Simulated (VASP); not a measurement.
A run of VASP 6.6.1 is set up as follows.

Contents of INCAR:

```
  PREC = Accurate
  ENCUT = 520
  EDIFF = 1E-6
  ISMEAR = 0
  SIGMA = 0.05
  LREAL = F
  LASPH = T
  NELM = 60
  ALGO = Normal
  ISIF = 2
  LWAVE = F
  LCHARG = F
  GGA = PE
  NBANDS = 26
```

KPOINTS

```
Automatic mesh
0
Gamma
  12 12 6
```

The input POSCAR:

```
GaN
1.0
    3.2184289164      0.0000000000      0.0000000000
   -1.6092144582      2.7872412019      0.0000000000
    0.0000000000      0.0000000000      5.2430304702
Ga N
2 2
Direct
    0.4148948675      0.6666666667      0.9991316875
    0.7482282008      0.3333333333      0.4991316875
    0.3333333333      0.6666666667      0.3758683125
    0.6666666667      0.3333333333      0.8758683125
```

Potentials or basis: VASP PAW PBE potentials, release 64 (Ga_d, N).

Run with:

```bash
$ cat potpaw_PBE.64/Ga_d/POTCAR potpaw_PBE.64/N/POTCAR > POTCAR
$ mpirun -np 1 vasp_std > vasp.out
```

(1) Predict the pressure.

(2) What does it give for the largest force?

(3) What does it give for the band gap on the k mesh?

Results:

(1) 6.6 GPa.

(2) 3.821 eV/Å.

(3) 1.44 eV.

Caveat: the cell differs from its parent crystal (all Ga atoms moved +0.263 Å, as atom 1 along Cartesian [1 0 0]); the cell stands under pressure; forces of over 1 eV/Å act on the atoms, so gaps and moduli don't describe the material at rest.

Timing: the PBE single point behind this (4 atoms in its input) took 5.7 min (wall time) on one MPI rank of Intel Xeon 8259CL. The host was shared with other jobs.
